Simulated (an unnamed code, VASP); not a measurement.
# Ta4C3 in VASP and in the unnamed code

```
Ta C
1.0
     4.40260    0.00000    0.00000
     0.00000    4.40260    0.00000
     0.00000    0.00000    4.40260
Ta C
4 3
Direct
  0.00000 0.50000 0.50000
  0.50000 0.00000 0.50000
  0.50000 0.50000 0.00000
  0.00000 0.00000 0.00000
  0.50000 0.00000 0.99148
  0.00000 0.50000 0.99148
  0.00000 0.00000 0.49148
```

Change from the starting cell: all C atoms moved +0.037 Å, as atom 5 towards its neighbour atom 2 (Ta) at 2.201 Å.

Alike in both runs: task single point; functional PBEsol; k mesh 10 × 10 × 10; occupations gaussian, width 0.15 eV; no spin polarisation.

```csv
,VASP,unnamed code
version,VASP 6.6.1,unnamed code
potentials or method,"VASP PAW PBE potentials, release 64 (Ta_pv, C)","scalar-relativistic, plane waves, PAW"
plane-wave cutoff (eV),520,420
valence electrons in the cell,56,64
```

```csv
,VASP,unnamed code,unnamed code less VASP
gap on the k mesh at the Fermi level (eV),none,none,-
pressure (GPa),0.9,0.2,-0.68
"traceless stress, the component that is largest in VASP (GPa)",0.39,0.38,-0.005
rms of the force components (eV/Å),0.272,0.271,-0.0014
```

VASP's potentials were made for PBE, not for PBEsol. Atom by atom the forces differ by 0.001 eV/Å (rms over components). A gap of «none» marks a metal or a gap that the smearing closes. VASP's potentials hold 56 valence electrons a cell and the unnamed code's 64, so a difference there can come from the potentials and not from the codes.

Spin-orbit coupling is off throughout.

Cost of the runs:

- unnamed code: 22 s of wall time on 2 threads of an Intel Xeon Platinum 8259CL (Skylake/Cascade Lake), started by `dft run input.yaml --threads 2 --pin off --max-ram 5120MiB --backend cpu --events-out ev --progress --plain --runs-dir out`.

Each run was timed once on a shared host, so it is rough. A run may also have computed things that aren't shown. The unnamed code was a development build.
